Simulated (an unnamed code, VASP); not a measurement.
**One calculation of O, two programs**

Contents of INCAR:

```
PREC = Accurate
ENCUT = 520
EDIFF = 1E-8
ISMEAR = -1
SIGMA = 0.02
LREAL = False
LASPH = True
NELM = 150
ALGO = Normal
ISIF = 2
LWAVE = False
LCHARG = False
ISPIN = 2
MAGMOM = 1 1
LORBIT = 11
GGA = PE
LEFG = True
NBANDS = 17
```

Contents of KPOINTS:

```
Automatic mesh
0
Gamma
  8 8 8
```

The input POSCAR:

```
O
1.0
    1.6410465630      0.9474586749      3.6564629682
   -1.6410465630      0.9474586749      3.6564629682
    0.0000000000     -1.8949173498      3.6564629682
O
2
Direct
    0.9453852800      0.9453852800      0.9453852800
    0.0546147200      0.0546147200      0.0546147200
```

Input for the unnamed code:

```yaml
crystal:
  lattice:
    - [1.641046563, 0.9474586749, 3.6564629682]
    - [-1.641046563, 0.9474586749, 3.6564629682]
    - [0.0, -1.8949173498, 3.6564629682]
  atoms:
    - { symbol: O, position: [0.94538528, 0.94538528, 0.94538528], spin: 1.0 }
    - { symbol: O, position: [0.05461472, 0.05461472, 0.05461472], spin: 1.0 }
magnetization:
  spin_polarized: true
kpoints:
  mp_grid: { grid: [8, 8, 8] }
scf:
  occupations: { method: fermi_dirac, width: 0.02 }
hamiltonian:
  xc: pbe
  pseudopotentials: { kind: paw }
output:
  forces: true
  stress: true
  eigenvalues: true
  efg: { contact_densities: true }
```

Change from the starting cell: volume scaled by 0.9405, PAW files.

Alike in both runs: task electric field gradients; functional PBE; k mesh 8 × 8 × 8; occupations fermi-dirac, width 0.02 eV; collinear spin.

```csv
,VASP,unnamed code
version,VASP 6.6.1,unnamed code
potentials or method,"VASP PAW PBE potentials, release 64 (O)","PAW with the unnamed code's default frozen-core files, scalar-relativistic"
plane-wave cutoff (eV),520,420
valence electrons in the cell,12,12
```

|  | VASP | unnamed code | unnamed code less VASP |
| --- | --- | --- | --- |
| gap on the k mesh at the Fermi level (eV) | 1.18 | 1.16 | -0.020 |
| pressure (GPa) | 6.6 | 4.3 | -2.31 |
| traceless stress, the component that is largest in VASP (GPa) | 10.63 | 5.42 | -5.210 |
| rms of the force components (eV/Å) | 1.661 | 0.851 | -0.8095 |
| net moment per atom (μB) | 1.00 | 1.00 | 0.000 |
| size of the moment on the site where the two differ most (μB) | 0.81 | 0.54 | -0.263 |
| size of Vzz on the site where it differs most (V/Å²) | 139.3 | 138.4 | -0.98 |

Site moments also hang on the region over which each program counts them. Atom by atom the forces differ by 0.810 eV/Å (rms over components). With one functional, cell and mesh, what is left measures potentials, basis and numerics.

Noted on VASP's run: the standard files for N, O and F lose accuracy on very short bonds.
